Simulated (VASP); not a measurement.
## CdO: single point with BLYP

The system is CdO.

```
Cd O
1.0
     0.00000    2.39558    2.39558
     2.39558    0.00000    2.39558
     2.39558    2.39558    0.00000
Cd O
1 1
Direct
  0.00000 0.00000 0.00000
  0.50000 0.50000 0.50000
```

```
Program             : VASP 6.6.1
Task                : single point
Functional          : BLYP
Potentials or basis : VASP PAW PBE potentials, release 64 (Cd_sv_GW, O)
Cutoff              : 700 eV
k mesh              : 10 × 10 × 10
Occupations         : fermi-dirac, width 0.05 eV
Spin                : no spin polarisation
```

- Pressure: 3.1 GPa
- Band gap on the k mesh: zero (bands 13 and 14 overlap by 0.38 eV)

Levels at points of the mesh, in eV from the Fermi level:
```tsv
k point	band 10	band 11	band 12	band 13	band 14	band 15	band 16	band 17
(0.00, 0.00, 0.00)	-6.59	-1.31	-1.31	-1.31	-0.55	14.85	16.72	16.72
(0.50, 0.00, 0.00)	-6.38	-3.83	-0.17	-0.17	4.50	6.72	11.47	11.47
(0.50, 0.50, 0.00)	-6.01	-3.98	-2.18	-2.18	3.43	8.29	11.29	12.69
```

Wall time 43 s on 1 thread of AMD EPYC 7R13 Processor (Zen 3), with other jobs on the host, peak memory 0.18 GiB.

Caveat: the cell stands under pressure; semilocal functionals underestimate gaps, and a narrow one can read as zero; the PAW data sets were made with another functional, which shifts forces and pressure a little.
